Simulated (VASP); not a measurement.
# AlIn3As4 (P-43m) in VASP: a series of runs

Runs on AlIn3As4. Level: PBE. Tasks: single point, relaxation of cell and atoms.

All numbers are computed with VASP 6.6.1; they aren't measurements. Logs are shortened: lines on timing, memory, paths and dates and some standing lists are left out, and cuts for length are marked.

**1. The cell of the first run**

It takes space group P-43m (No. 215, cubic). The conventional cell has a = 6.064 Å, b = 6.064 Å, c = 6.064 Å, α = 90.00°, β = 90.00°, γ = 90.00°. Within 3.3 Å of Al (site symmetry -43m) lie 4 As at 2.51 Å. Within 3.5 Å of In (site symmetry -42m) lie 4 As at 2.67 Å. As (site symmetry 3m) has 1 Al at 2.51 Å and 3 In at 2.67 Å within 3.3 Å.

**2. Single point, PBE**

Contents of INCAR:

```
  ALGO = Normal
  EDIFF = 1E-7
  ENCUT = 520
  GGA = PE
  ISIF = 2
  ISMEAR = 0
  LASPH = T
  LCHARG = F
  LREAL = F
  LWAVE = F
  NBANDS = 41
  NELM = 80
  PREC = Accurate
  SIGMA = 0.1
```

Contents of KPOINTS:

```
k-points
0
Gamma
  6 6 6
```

Contents of POSCAR:

```
AlIn3As4
1.0
    6.0641743000      0.0000000000      0.0000000000
    0.0000000000      6.0641743000      0.0000000000
    0.0000000000      0.0000000000      6.0641743000
Al In As
1 3 4
Direct
    0.5000000000      0.5000000000      0.5000000000
    0.0000000000      0.0000000000      0.5000000000
    0.0000000000      0.5000000000      0.0000000000
    0.5000000000      0.0000000000      0.0000000000
    0.2610400000      0.2610400000      0.2610400000
    0.2610400000      0.7389600000      0.7389600000
    0.7389600000      0.2610400000      0.7389600000
    0.7389600000      0.7389600000      0.2610400000
```

Potentials or basis: VASP PAW PBE potentials, release 64 (Al, In_d, As).

Run with:

```console
$ cat potpaw_PBE.64/Al/POTCAR potpaw_PBE.64/In_d/POTCAR potpaw_PBE.64/As/POTCAR > POTCAR
$ mpirun -np 1 vasp_std > vasp.out
```

OUTCAR:

```text
EDIFF = 1E-7
   ENCUT = 520
   GGA = PE
   ISIF = 2
   ISMEAR = 0
   LASPH = T
   LREAL = F
   NELM = 80
   PREC = Accurate

 ion  position               nearest neighbor table
   1  0.500  0.500  0.500-   5 2.51   6 2.51   7 2.51   8 2.51
   2  0.000  0.000  0.500-   5 2.67   6 2.67   7 2.67   8 2.67
   3  0.000  0.500  0.000-   5 2.67   6 2.67   7 2.67   8 2.67
   4  0.500  0.000  0.000-   5 2.67   6 2.67   7 2.67   8 2.67
   5  0.261  0.261  0.261-   1 2.51   2 2.67   3 2.67   4 2.67
   6  0.261  0.739  0.739-   1 2.51   2 2.67   3 2.67   4 2.67
   7  0.739  0.261  0.739-   1 2.51   2 2.67   3 2.67   4 2.67
   8  0.739  0.739  0.261-   1 2.51   2 2.67   3 2.67   4 2.67

  LATTYP: Found a simple cubic cell.
 ALAT       =     6.0641743000

  Lattice vectors:

 A1 = (   6.0641743000,   0.0000000000,   0.0000000000)
 A2 = (   0.0000000000,   6.0641743000,   0.0000000000)
 A3 = (   0.0000000000,   0.0000000000,   6.0641743000)

Analysis of symmetry for initial positions (statically):
=====================================================================
 Subroutine PRICEL returns:
 Original cell was already a primitive cell.

 Routine SETGRP: Setting up the symmetry group for a
 simple cubic supercell.

 Subroutine GETGRP returns: Found 24 space group operations
 (whereof 24 operations were pure point group operations)
 out of a pool of 48 trial point group operations.

The static configuration has the point symmetry T_d .

Analysis of symmetry for dynamics (positions and initial velocities):
=====================================================================
 Subroutine PRICEL returns:
 Original cell was already a primitive cell.

 Routine SETGRP: Setting up the symmetry group for a
 simple cubic supercell.

 Subroutine GETGRP returns: Found 24 space group operations
 (whereof 24 operations were pure point group operations)
 out of a pool of 48 trial point group operations.

The dynamic configuration has the point symmetry T_d .

 Subroutine INISYM returns: Found 24 space group operations
 (whereof 24 operations are pure point group operations),
 and found     1 'primitive' translations

----------------------------------------------------------------------------------------

                                     Primitive cell

  volume of cell :     223.0052

  direct lattice vectors                    reciprocal lattice vectors
     6.064174300  0.000000000  0.000000000     0.164902912  0.000000000  0.000000000
     0.000000000  6.064174300  0.000000000     0.000000000  0.164902912  0.000000000
     0.000000000  0.000000000  6.064174300     0.000000000  0.000000000  0.164902912

  length of vectors
     6.064174300  6.064174300  6.064174300     0.164902912  0.164902912  0.164902912

  position of ions in fractional coordinates (direct lattice)
     0.500000000  0.500000000  0.500000000
     0.000000000  0.000000000  0.500000000
     0.000000000  0.500000000  0.000000000
     0.500000000  0.000000000  0.000000000
     0.261040000  0.261040000  0.261040000
     0.261040000  0.738960000  0.738960000
     0.738960000  0.261040000  0.738960000
     0.738960000  0.738960000  0.261040000

  ion indices of the primitive-cell ions
   primitive index   ion index
                 1           1
                 2           2
                 3           3
                 4           4
                 5           5
                 6           6
                 7           7
                 8           8

----------------------------------------------------------------------------------------

 KPOINTS: k-points

Automatic generation of k-mesh.
 Grid dimensions read from file:
 generate k-points for:    6    6    6

 Generating k-lattice:

  Cartesian coordinates                     Fractional coordinates (reciprocal lattice)
     0.027483819  0.000000000  0.000000000     0.166666667  0.000000000  0.000000000
     0.000000000  0.027483819  0.000000000     0.000000000  0.166666667  0.000000000
     0.000000000  0.000000000  0.027483819     0.000000000  0.000000000  0.166666667

  Length of vectors
     0.027483819  0.027483819  0.027483819

  Shift w.r.t. Gamma in fractional coordinates (k-lattice)
     0.000000000  0.000000000  0.000000000

 Subroutine IBZKPT returns following result:
 ===========================================

 Found     20 irreducible k-points:

 Following reciprocal coordinates:
            Coordinates               Weight
  0.000000  0.000000  0.000000      1.000000
  0.166667  0.000000  0.000000      6.000000
  0.333333  0.000000  0.000000      6.000000
  0.500000  0.000000  0.000000      3.000000
  0.166667  0.166667  0.000000     12.000000
  0.333333  0.166667  0.000000     24.000000
[... 12 lines left out ...]
  0.500000  0.500000  0.333333      6.000000
  0.500000  0.500000  0.500000      1.000000
   k-points           NKPTS =     20   k-points in BZ     NKDIM =     20   number of bands    NBANDS=     41
   number of dos      NEDOS =    301   number of ions     NIONS =      8
   total plane-waves  NPLWV = 110592
   dimension x,y,z NGX =    48 NGY =   48 NGZ =   48
   dimension x,y,z NGXF=    96 NGYF=   96 NGZF=   96
   ions per type =               1   3   4
   NGX,Y,Z   is equivalent  to a cutoff of  13.16, 13.16, 13.16 a.u.
   NGXF,Y,Z  is equivalent  to a cutoff of  26.32, 26.32, 26.32 a.u.
 SYSTEM =  unknown system
   PREC   = accura    normal or accurate (medium, high low for compatibility)
   ISTART =      0    job   : 0-new  1-cont  2-samecut
   ICHARG =      2    charge: 1-file 2-atom 10-const
   ISPIN  =      1    spin polarized calculation?
   LNONCOLLINEAR =      F non collinear calculations
   LSORBIT =      F    spin-orbit coupling
   LASPH  =      T    aspherical Exc in radial PAW
   ENCUT  =  520.0 eV  38.22 Ry    6.18 a.u.  11.28 11.28 11.28*2*pi/ulx,y,z
   NELM   =     80;   NELMIN=  2; NELMDL= -5     # of ELM steps
   EDIFF  = 0.1E-06   stopping-criterion for ELM
   LREAL  =      F    real-space projection
   EDIFFG = 0.1E-05   stopping-criterion for IOM
   NSW    =      0    number of steps for IOM
   IBRION =     -1    ionic relax: 0-MD 1-quasi-New 2-CG
   NFREE  =      0    steps in history (QN), initial steepest desc. (CG)
   ISIF   =      2    stress and relaxation
   ISYM   =      2    0-nonsym 1-usesym 2-fastsym
   POTIM  = 0.5000    time-step for ionic-motion
   TEBEG  =    0.0;   TEEND  =   0.0 temperature during run
   PSTRESS=    0.0 pullay stress
   NELECT =      62.0000    total number of electrons
   NUPDOWN=      -1.0000    fix difference up-down
   EMIN   =  10.00;   EMAX   =-10.00  energy-range for DOS
   EFERMI =   0.00;   METHOD = LEGACY
   ISMEAR =     0;   SIGMA  =   0.10  broadening in eV -4-tet -1-fermi 0-gaus
   EFERMI_NEDOS =   21; number of points for ismear=-14 and -15
   IALGO  =     38    algorithm
   IMIX   =      4    mixing-type and parameters
     AMIX     =   0.40;   BMIX     =  1.00
     AMIX_MAG =   1.60;   BMIX_MAG =  1.00
  volume/ion in A,a.u.               =      27.88       188.11
  Fermi-wavevector in a.u.,A,eV,Ry     =   1.068482  2.019137 15.533131  1.141653
  Thomas-Fermi vector in A             =   2.204131
   LORBIT       =      0    0 simple, 1 ext, 2 COOP (PROOUT), +10 PAW based schemes
   GGA     = PE    functional components
   LHFCALC =     F    Hartree Fock is set to
   AEXX    =    0.0000 exact exchange contribution
   IVDW    =     0    specifies the selected vdW correction
   LEPSILON=     F    determine dielectric tensor
   LRPA    =     F    only Hartree local field effects (RPA)
 non-spin polarized calculation
 Gauss-broadening in eV      SIGMA  =   0.10
  energy-cutoff  :      520.00
  volume of cell :      223.01
 maximum number of plane-waves:      6031
 NGX is ok and might be reduce to    48

 number of electron      62.0000029 magnetization

 Free energy of the ion-electron system (eV)
  ---------------------------------------------------
  ext. energy  EPLUGINS =         0.00000000
  ---------------------------------------------------
  free energy    TOTEN  =       -32.46104378 eV

  energy without entropy =      -32.45988892  energy(sigma->0) =      -32.46046635

 E-fermi :   3.8872     XC(G=0):  -8.8596

 val. band max:        3.8398455101   @ k =   0.0000   0.0000   0.0000
 cond. band min:       4.8263532185   @ k =   0.5000   0.5000   0.5000
 fundamental gap:      0.9865077084
 Fermi energy:         3.8871626254

 k-point     1 :       0.0000    0.0000    0.0000
  band No.  band energies     occupation
      1     -10.4617      2.00000
      2     -10.4617      2.00000
      3     -10.4617      2.00000
      4     -10.3257      2.00000
      5     -10.3257      2.00000
      6     -10.3257      2.00000
[... 33 lines left out ...]
     40       7.8354      0.00000
     41       7.8354      0.00000

 k-point     2 :       0.1667    0.0000    0.0000
  band No.  band energies     occupation
      1     -10.4579      2.00000
      2     -10.4579      2.00000
      3     -10.4567      2.00000
      4     -10.3335      2.00000
      5     -10.3253      2.00000
      6     -10.3253      2.00000
[... 33 lines left out ...]
     40       8.1873      0.00000
     41       8.1873      0.00000

 k-point     3 :       0.3333    0.0000    0.0000
  band No.  band energies     occupation
      1     -10.4497      2.00000
      2     -10.4497      2.00000
      3     -10.4444      2.00000
      4     -10.3511      2.00000
      5     -10.3230      2.00000
      6     -10.3230      2.00000
[... 33 lines left out ...]
     40       9.0375      0.00000
     41       9.0375      0.00000

 k-point     4 :       0.5000    0.0000    0.0000
  band No.  band energies     occupation
      1     -10.4451      2.00000
      2     -10.4451      2.00000
      3     -10.4363      2.00000
      4     -10.3617      2.00000
      5     -10.3178      2.00000
      6     -10.3178      2.00000
[... 649 lines left out ...]
     40       8.8436      0.00000
     41       8.9486      0.00000

 k-point    19 :       0.5000    0.5000    0.3333
  band No.  band energies     occupation
      1     -10.4608      2.00000
      2     -10.4095      2.00000
      3     -10.4093      2.00000
      4     -10.4093      2.00000
      5     -10.3251      2.00000
      6     -10.3251      2.00000
[... 33 lines left out ...]
     40       8.4373      0.00000
     41       8.7713      0.00000

 k-point    20 :       0.5000    0.5000    0.5000
  band No.  band energies     occupation
      1     -10.4632      2.00000
      2     -10.4098      2.00000
      3     -10.4098      2.00000
      4     -10.4098      2.00000
      5     -10.3263      2.00000
      6     -10.3263      2.00000
[... 33 lines left out ...]
     40       8.4281      0.00000
     41       8.8122      0.00000

------------------------ aborting loop because EDIFF is reached ----------------------------------------

  FORCE on cell =-STRESS in cart. coord.  units (eV):
  Direction    XX          YY          ZZ          XY          YZ          ZX
  --------------------------------------------------------------------------------------
  -------------------------------------------------------------------------------------
  Total        0.1517477      0.1517477      0.1517477     -0.0000000      0.0000000      0.0000000
  in kB        1.0902291      1.0902291      1.0902291     -0.0000000      0.0000000      0.0000000
  external PRESSURE =       1.0902291 kB  Pullay stress =       0.0000000 kB

 VOLUME and BASIS-vectors are now :
 -----------------------------------------------------------------------------
  energy-cutoff  :      520.00
  volume of cell :      223.01
      direct lattice vectors                 reciprocal lattice vectors
     6.064174300  0.000000000  0.000000000     0.164902912  0.000000000  0.000000000
     0.000000000  6.064174300  0.000000000     0.000000000  0.164902912  0.000000000
     0.000000000  0.000000000  6.064174300     0.000000000  0.000000000  0.164902912

 POSITION                                       TOTAL-FORCE (eV/Angst)
 -----------------------------------------------------------------------------------
      3.03209      3.03209      3.03209         0.000000      0.000000     -0.000000
      0.00000      0.00000      3.03209         0.000000      0.000000      0.000000
      0.00000      3.03209      0.00000         0.000000      0.000000     -0.000000
      3.03209      0.00000      0.00000         0.000000      0.000000     -0.000000
      1.58299      1.58299      1.58299         0.001514      0.001514      0.001514
      1.58299      4.48118      4.48118         0.001514     -0.001514     -0.001514
      4.48118      1.58299      4.48118        -0.001514      0.001514     -0.001514
      4.48118      4.48118      1.58299        -0.001514     -0.001514      0.001514
 -----------------------------------------------------------------------------------
    total drift:                                0.000000      0.000000     -0.000000

  FREE ENERGIE OF THE ION-ELECTRON SYSTEM (eV)
  ---------------------------------------------------
  free  energy   TOTEN  =       -32.4610437810 eV

  energy  without entropy=      -32.4598889211  energy(sigma->0) =      -32.46046635
```

It took 2.2 min on 1 thread of AMD EPYC 9R45 (Zen 5), shared host; peak memory 0.38 GiB.

Results:

```yaml
Free_energy: -32.4610 eV
Pressure: 0.1 GPa
Band_gap_on_the_k_mesh: 0.03 eV
```

Forces in eV/Å, atoms in the order of the input:
```
Al   0.000  0.000  0.000
In   0.000  0.000  0.000
In   0.000  0.000  0.000
In   0.000  0.000  0.000
As   0.002  0.002  0.002
As   0.002 -0.002 -0.002
As  -0.002  0.002 -0.002
As  -0.002 -0.002  0.002
```

Levels at points of the mesh, in eV from the valence-band top:
| k point | band 29 | band 30 | band 31 | band 32 | band 33 | band 34 |
| --- | --- | --- | --- | --- | --- | --- |
| (0.00, 0.00, 0.00) | 0.00 | 0.00 | 0.00 | 0.03 | 1.72 | 1.72 |
| (0.50, 0.00, 0.00) | -1.39 | -1.07 | -1.07 | 2.28 | 2.42 | 2.74 |
| (0.50, 0.50, 0.00) | -1.04 | -0.93 | -0.54 | 2.26 | 2.84 | 2.85 |
| (0.50, 0.50, 0.50) | -0.70 | -0.63 | -0.63 | 1.02 | 1.02 | 1.02 |

Caveat: semilocal functionals underestimate gaps, and a narrow one can read as zero; spin-orbit coupling is left out, which moves the levels of the heavy elements.

**3. Relaxation of cell and atoms, PBE**

Contents of INCAR:

```
PREC = Accurate ; ENCUT = 600
EDIFF = 1E-7 ; ISMEAR = 0
SIGMA = 0.1 ; LREAL = F
LASPH = T ; NELM = 100
ALGO = Normal ; ISIF = 3
LWAVE = F ; LCHARG = F
GGA = PE ; IBRION = 2
NSW = 100 ; EDIFFG = -0.01
```

Contents of KPOINTS:

```
regular mesh
0
Gamma
  6 6 6
```

POSCAR is that of step 2.

Potentials or basis: VASP PAW PBE potentials, release 64 (Al, In_d, As).

Run with:

```console
$ cat potpaw_PBE.64/Al/POTCAR potpaw_PBE.64/In_d/POTCAR potpaw_PBE.64/As/POTCAR > POTCAR
$ mpirun -np 1 vasp_std > vasp.out
```

Wall time 3.2 min (1 thread of AMD EPYC 9R45 (Zen 5), shared host); peak memory 0.42 GiB.

The run converged. Its results:

| Item | Value |
| --- | --- |
| Free energy | -32.4613 eV |
| Relaxed volume | 27.97 Å³/atom |
| Relaxed cell | a = 6.071 Å, b = 6.071 Å, c = 6.071 Å, α = 90.00°, β = 90.00°, γ = 90.00° |
| Space group after relaxing (to 0.1 Å) | P-43m (No. 215) |
| Energy gained by relaxing | 0.0 meV/atom |
| Ionic steps | 2 |
| Pressure after relaxing | 0.0 GPa |
| Band gap on the k mesh | 0.01 eV |

The path:
| step | energy change (eV) | largest force (eV/Å) | pressure (GPa) | volume (Å³) |
| --- | --- | --- | --- | --- |
| 1 | 0.0000 | 0.0026 | 0.13 | 223.01 |
| 2 | -0.0002 | 0.0001 | -0.04 | 223.72 |

Final structure:
```cif
data_structure
_symmetry_space_group_name_H-M 'P 1'
_symmetry_Int_Tables_number 1
_cell_length_a 6.0706
_cell_length_b 6.0706
_cell_length_c 6.0706
_cell_angle_alpha 90.000
_cell_angle_beta 90.000
_cell_angle_gamma 90.000
_cell_volume 223.72
loop_
_atom_site_label
_atom_site_type_symbol
_atom_site_fract_x
_atom_site_fract_y
_atom_site_fract_z
_atom_site_occupancy
Al1 Al 0.50000 0.50000 0.50000 1
In1 In 0.00000 0.00000 0.50000 1
In2 In 0.00000 0.50000 0.00000 1
In3 In 0.50000 0.00000 0.00000 1
As1 As 0.26105 0.26105 0.26105 1
As2 As 0.26105 0.73895 0.73895 1
As3 As 0.73895 0.26105 0.73895 1
As4 As 0.73895 0.73895 0.26105 1
```

Levels at points of the mesh, in eV from the valence-band top:
```tsv
k point	band 28	band 29	band 30	band 31	band 32	band 33	band 34	band 35
(0.00, 0.00, 0.00)	-1.97	0.00	0.00	0.00	0.01	1.73	1.73	1.73
(0.50, 0.00, 0.00)	-1.38	-1.38	-1.07	-1.07	2.28	2.41	2.74	2.98
(0.50, 0.50, 0.00)	-1.03	-1.03	-0.92	-0.53	2.25	2.83	2.84	2.84
(0.50, 0.50, 0.50)	-0.69	-0.69	-0.63	-0.63	1.01	1.01	1.01	1.37
```

Caveat: semilocal functionals underestimate gaps, and a narrow one can read as zero; spin-orbit coupling is left out, which moves the levels of the heavy elements.

(Continued in part 2 of 2.)

The gap in the log of VASP goes by the Fermi energy; the results here count the filled bands.